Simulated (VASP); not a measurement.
Runs of VASP 6.6.1 on Re. The structure is that of space group Im-3m (No. 229), or close to it. The cells are those of the table. This isn't the form of Re at room conditions, which is hcp.

```csv
task,level,potentials or basis,cell,k mesh,cutoff (eV),gap on the mesh (eV),pressure (GPa)
electric field gradients,PBE,"VASP PAW PBE potentials, release 64 (Re)","a = 2.697 Å, angles 109.5°, 1 atom",11 × 11 × 11,520,none,-0.8
single point,PBE,"VASP PAW PBE potentials, release 64 (Re)","a = 2.715, b = 2.715, c = 2.679 Å, angles 109.5, 109.5, 110.0°, 1 atom",15 × 15 × 15,600,none,-0.3
electric field gradients,LDA,"VASP PAW LDA potentials, release 64 (Re)","a = 2.697 Å, angles 109.5°, 1 atom",15 × 15 × 15,520,none,-14.3
single point,PBE,"VASP PAW PBE potentials, release 64 (Re)","a = 2.697 Å, angles 109.5°, 1 atom",21 × 21 × 21,600,none,-0.7
single point,r2SCAN,"VASP PAW PBE potentials, release 64 (Re)","a = 2.697 Å, angles 109.5°, 1 atom",15 × 15 × 15,660,none,-6.0
single point,PBE,"VASP PAW PBE potentials, release 64 (Re)","a = 2.697 Å, angles 109.5°, 1 atom",4 × 4 × 4,600,none,4.9
electric field gradients,r2SCAN,"VASP PAW PBE potentials, release 64 (Re)","a = 2.661 Å, angles 109.5°, 1 atom",15 × 15 × 15,580,none,(b)
electric field gradients,PBE,"VASP PAW PBE potentials, release 64 (Re)","a = 2.697 Å, angles 109.5°, 1 atom",8 × 8 × 8,520,none,(a)
electric field gradients,PBE,"VASP PAW PBE potentials, release 64 (Re)","a = 2.699 Å, angles 107.9, 107.9, 112.7°, 1 atom",15 × 15 × 15,520,none,-0.4
electric field gradients,PBE,"VASP PAW PBE potentials, release 64 (Re)","a = 2.715, b = 2.715, c = 2.679 Å, angles 109.5, 109.5, 110.0°, 1 atom",15 × 15 × 15,520,none,-0.4
single point,PBE,"VASP PAW PBE potentials, release 64 (Re)","a = 2.697 Å, angles 109.5°, 1 atom",8 × 8 × 8,600,none,-0.8
single point,PBE,"VASP PAW PBE potentials, release 64 (Re)","a = 2.697 Å, angles 109.5°, 1 atom",11 × 11 × 11,600,none,-0.7
```

Alike in all rows: no spin polarisation; smearing fermi-dirac 0.05 eV.

**Question.** Fill in the values left out.

**Answer.** (a) -0.9; (b) 10.0.

Caveats: some runs use coarse meshes; spin-orbit coupling is left out, which moves the levels of the heavy elements; the cell stands under tension (at least some runs); the PAW data sets were made with another functional, which shifts forces and pressure a little (at least some runs); the cell stands under pressure (at least some runs).

A k mesh can miss the band edges, and the runs leave out spin-orbit coupling on Re.

A gap of «none» marks levels without a gap at the run's occupations.

Run times: 12 timed runs behind this took 3.2 s to 1.7 min of wall time each (median 27 s), on one MPI rank of Intel Xeon (Emerald Rapids) or Intel Xeon 8481C. Among them: PBE single point (5 runs), 3.2 to 70 s each; r2SCAN single point, 42 s. Launch command: `mpirun -np 1 vasp_std > vasp.out`. The times give a sense of scale, and aren't a controlled comparison. The hosts were shared, so the times are rough.
